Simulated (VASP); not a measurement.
## C: single point with r2SCAN

The system is C.

```
C
1.0
     0.00000    1.75463    1.84236
     1.75463    0.00000    1.84236
     1.75463    1.75463    0.00000
C
2
Direct
  0.50000 0.50000 0.50000
  0.75000 0.75000 0.75000
```

This cell differs from its parent crystal: ratio of the length along z to the lengths across it x 1.05, volume and fractional coordinates fixed.

```yaml
Program: VASP 6.6.1
Task: single point
Functional: r2SCAN
Potentials_or_basis: VASP PAW PBE potentials, release 64 (C_h)
Cutoff: 1430 eV
k_mesh: 12 × 12 × 12
Occupations: gaussian, width 0.05 eV
Spin: no spin polarisation
```

The pressure is -3.0 GPa and the band gap on the k mesh is 3.73 eV (least direct gap 5.41 eV).

Stress tensor (GPa, compression positive):
```
 13.90   0.00   0.00
  0.00  13.90   0.00
  0.00   0.00 -36.70
```

Levels at points of the mesh, in eV from the valence-band top:
```
           k point  band 1  band 2  band 3  band 4  band 5  band 6  band 7  band 8
(0.00, 0.00, 0.00)  -22.94   -0.81    0.00    0.00    5.41    5.41    6.07   13.53
(0.50, 0.00, 0.00)  -16.99  -14.29   -3.71   -2.76    7.67    8.85    9.64   16.48
(0.50, 0.50, 0.00)  -14.34  -14.34   -6.40   -6.40    5.56    5.56   17.43   17.43
(0.50, 0.00, 0.50)  -13.57  -13.57   -7.14   -7.14    4.37    4.37   17.60   17.60
```

It took 4.4 min on 1 thread of AMD EPYC 7R43 64-Core Processor (Zen 3), on a shared host, peak memory 0.19 GiB.

Caveat: the stress differs along the axes, from -37 to 14 GPa; the PAW data sets were made with another functional, which shifts forces and pressure a little. A k mesh can miss the band edges.
